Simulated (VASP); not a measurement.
# AcSb (F-43m) in VASP: a series of runs, part 2 of 2

VASP 6.6.1.

## Step 4: Single point, PBEsol

This run uses another cell than the first one, of 59.90 Å³/atom.

Input file INCAR:

```
SYSTEM = AcSb
ALGO = Normal
EDIFF = 1E-6
ENCUT = 500
GGA = PS
GGA_COMPAT = .False.
ISIF = 2
ISMEAR = 0
LASPH = .True.
LCHARG = .False.
LMAXMIX = 6
LREAL = .False.
LWAVE = .False.
NBANDS = 15
NELM = 200
PREC = Accurate
SIGMA = 0.05
```

Input file KPOINTS:

```
k-points
0
Gamma
  4 4 4
  0 0 0
```

Input file POSCAR:

```
AcSb
1.0
    0.0000000000      3.9126587578      3.9126587578
    3.9126587578      0.0000000000      3.9126587578
    3.9126587578      3.9126587578      0.0000000000
Ac Sb
1 1
Direct
    0.0000000000      0.0000000000      0.0000000000
    0.2500000000      0.2500000000      0.2500000000
```

Potentials or basis: VASP PAW PBE potentials, release 64 (Ac, Sb).

The run is started by

```sh
$ cat potpaw_PBE.64/Ac/POTCAR potpaw_PBE.64/Sb/POTCAR > POTCAR
$ mpirun -np 1 vasp_std > vasp.out
```

OUTCAR:

```text
SYSTEM = AcSb
   EDIFF = 1E-6
   ENCUT = 500
   GGA = PS
   ISIF = 2
   ISMEAR = 0
   LASPH = .True.
   LREAL = .False.
   NELM = 200
   PREC = Accurate

 ion  position               nearest neighbor table
   1  0.000  0.000  0.000-   2 3.39   2 3.39   2 3.39   2 3.39
   2  0.250  0.250  0.250-   1 3.39   1 3.39   1 3.39   1 3.39

  LATTYP: Found a face centered cubic cell.
 ALAT       =     7.8253175156

  Lattice vectors:

 A1 = (   0.0000000000,   3.9126587578,   3.9126587578)
 A2 = (   3.9126587578,   0.0000000000,   3.9126587578)
 A3 = (   3.9126587578,   3.9126587578,   0.0000000000)

Analysis of symmetry for initial positions (statically):
=====================================================================
 Subroutine PRICEL returns:
 Original cell was already a primitive cell.

 Routine SETGRP: Setting up the symmetry group for a
 face centered cubic supercell.

 Subroutine GETGRP returns: Found 24 space group operations
 (whereof 24 operations were pure point group operations)
 out of a pool of 48 trial point group operations.

The static configuration has the point symmetry T_d .

Analysis of symmetry for dynamics (positions and initial velocities):
=====================================================================
 Subroutine PRICEL returns:
 Original cell was already a primitive cell.

 Routine SETGRP: Setting up the symmetry group for a
 face centered cubic supercell.

 Subroutine GETGRP returns: Found 24 space group operations
 (whereof 24 operations were pure point group operations)
 out of a pool of 48 trial point group operations.

The dynamic configuration has the point symmetry T_d .

 Subroutine INISYM returns: Found 24 space group operations
 (whereof 24 operations are pure point group operations),
 and found     1 'primitive' translations

----------------------------------------------------------------------------------------

                                     Primitive cell

  volume of cell :     119.7970
[... 101 lines left out ...]
   LEPSILON=     F    determine dielectric tensor
   LRPA    =     F    only Hartree local field effects (RPA)
 non-spin polarized calculation
 Gauss-broadening in eV      SIGMA  =   0.05
  energy-cutoff  :      500.00
  volume of cell :      119.80
 maximum number of plane-waves:      3071
   NGX = 21   NGY = 21   NGZ = 21

 number of electron      15.9999999 magnetization

 Free energy of the ion-electron system (eV)
  ---------------------------------------------------
  ext. energy  EPLUGINS =         0.00000000
  ---------------------------------------------------
  free energy    TOTEN  =       -10.04902250 eV

  energy without entropy =      -10.04902250  energy(sigma->0) =      -10.04902250

 E-fermi :   2.2124     XC(G=0):  -7.3614

 val. band max:        1.8804799132   @ k =  -0.2500   0.5000   0.2500
 cond. band min:       3.0822046738   @ k =   0.0000   0.0000   0.0000
 fundamental gap:      1.2017247606
 Fermi energy:         2.2123827200

 k-point     1 :       0.0000    0.0000    0.0000
  band No.  band energies     occupation
      1     -33.5837      2.00000
      2     -13.1875      2.00000
      3     -13.1875      2.00000
      4     -13.1875      2.00000
      5      -5.7513      2.00000
      6       1.1627      2.00000
      7       1.1627      2.00000
      8       1.1627      2.00000
      9       3.0822      0.00000
     10       4.4729      0.00000
     11       4.4729      0.00000
     12       6.1255      0.00000
     13       6.1255      0.00000
     14       6.1255      0.00000
[... 113 lines left out ...]
      2     -13.2667      2.00000
      3     -13.2249      2.00000
      4     -13.2137      2.00000
      5      -5.2615      2.00000
      6       0.7276      2.00000
      7       1.1061      2.00000
      8       1.8805      2.00000
      9       3.2689      0.00000
     10       4.3202      0.00000
     11       4.9206      0.00000
     12       5.4075      0.00000
     13       6.4558      0.00000
     14       6.6643      0.00000
     15       6.7992      0.00000

------------------------ aborting loop because EDIFF is reached ----------------------------------------

  FORCE on cell =-STRESS in cart. coord.  units (eV):
  Direction    XX          YY          ZZ          XY          YZ          ZX
  --------------------------------------------------------------------------------------
  -------------------------------------------------------------------------------------
  Total       -2.7669050     -2.7669050     -2.7669050     -0.0000000     -0.0000000     -0.0000000
  in kB      -37.0048732    -37.0048732    -37.0048732     -0.0000000     -0.0000000     -0.0000000
  external PRESSURE =     -37.0048732 kB  Pullay stress =       0.0000000 kB

 VOLUME and BASIS-vectors are now :
 -----------------------------------------------------------------------------
  energy-cutoff  :      500.00
  volume of cell :      119.80
      direct lattice vectors                 reciprocal lattice vectors
     0.000000000  3.912658758  3.912658758    -0.127790342  0.127790342  0.127790342
     3.912658758  0.000000000  3.912658758     0.127790342 -0.127790342  0.127790342
     3.912658758  3.912658758  0.000000000     0.127790342  0.127790342 -0.127790342

 POSITION                                       TOTAL-FORCE (eV/Angst)
 -----------------------------------------------------------------------------------
      0.00000      0.00000      0.00000         0.000000      0.000000      0.000000
      1.95633      1.95633      1.95633        -0.000000     -0.000000     -0.000000
 -----------------------------------------------------------------------------------
    total drift:                               -0.000000     -0.000000     -0.000000

  FREE ENERGIE OF THE ION-ELECTRON SYSTEM (eV)
  ---------------------------------------------------
  free  energy   TOTEN  =       -10.0490225024 eV

  energy  without entropy=      -10.0490225024  energy(sigma->0) =      -10.04902250
```

It took 19 s on 1 thread of Intel Xeon Platinum 8259CL at 2.50GHz (Skylake/Cascade Lake), shared host; peak memory 0.24 GiB.

What came out:

```yaml
Free_energy: -10.0490 eV
Pressure: -3.7 GPa
Band_gap_on_the_k_mesh: 1.20 eV (least direct gap 1.39 eV)
```

Caveat: the cell stands under tension; the PAW data sets were made with another functional, which shifts forces and pressure a little; spin-orbit coupling is left out, which moves the levels of the heavy elements.

## Step 5: Single point, PBEsol (50.14 Å³/atom)

This run uses another cell than the first one, of 50.14 Å³/atom.

Input file INCAR:

```
SYSTEM = AcSb
PREC = Accurate ; ENCUT = 500
EDIFF = 1E-6 ; ISMEAR = 0
SIGMA = 0.05 ; LREAL = .False.
LASPH = .True. ; NELM = 200
ALGO = Normal ; ISIF = 2
LWAVE = .False. ; LCHARG = .False.
GGA = PS ; NBANDS = 15
GGA_COMPAT = .False. ; LMAXMIX = 6
```

Input file KPOINTS:

```
regular mesh
0
Gamma
  6 6 6
  0 0 0
```

Input file POSCAR:

```
AcSb
1.0
    0.0000000000      3.6874940464      3.6874940464
    3.6874940464      0.0000000000      3.6874940464
    3.6874940464      3.6874940464      0.0000000000
Ac Sb
1 1
Direct
    0.0000000000      0.0000000000      0.0000000000
    0.2500000000      0.2500000000      0.2500000000
```

The run is started by

```sh
$ cat potpaw_PBE.64/Ac/POTCAR potpaw_PBE.64/Sb/POTCAR > POTCAR
$ mpirun -np 1 vasp_std > vasp.out
```

Run time: 30 s. Hardware: 1 thread of Intel Xeon Platinum 8259CL at 2.50GHz (Skylake/Cascade Lake), shared host; peak memory 0.26 GiB.

It converged, with:

```
Free energy            : -10.2729 eV
Pressure               : 0.8 GPa
Band gap on the k mesh : 1.23 eV
```

Levels at points of the mesh, in eV from the valence-band top:
| k point | band 6 | band 7 | band 8 | band 9 | band 10 | band 11 |
| --- | --- | --- | --- | --- | --- | --- |
| (0.00, 0.00, 0.00) | -1.04 | -1.04 | -1.04 | 1.36 | 2.73 | 2.73 |
| (0.50, 0.00, 0.00) | -1.43 | -0.71 | -0.71 | 2.65 | 3.05 | 3.05 |
| (0.50, 0.50, 0.00) | -2.03 | -0.02 | -0.02 | 1.28 | 2.50 | 3.70 |

Caveat: the PAW data sets were made with another functional, which shifts forces and pressure a little; spin-orbit coupling is left out, which moves the levels of the heavy elements. A k mesh can miss the band edges.

## Step 6: Overview

```csv
cell,k mesh,gap on the mesh (eV),pressure (GPa)
"a = 5.303 Å, angles 60.0°, 2 atoms",4 × 4 × 4,1.27,-0.9
"a = 5.487 Å, angles 60.0°, 2 atoms",4 × 4 × 4,1.23,-3.3
"a = 5.533 Å, angles 60.0°, 2 atoms",4 × 4 × 4,1.20,-3.7
"a = 5.215 Å, angles 60.0°, 2 atoms",6 × 6 × 6,1.23,0.8
```

Alike in all rows: task single point; level PBEsol; potentials or basis VASP PAW PBE potentials, release 64 (Ac, Sb); no spin polarisation; cutoff (eV) 500; smearing gaussian 0.05 eV.

Caveats: the PAW data sets were made with another functional, which shifts forces and pressure a little; spin-orbit coupling is left out, which moves the levels of the heavy elements; the cell stands under tension (at least some runs).

Total energies depend on the potentials used, so only differences within one code and one set of settings carry meaning.
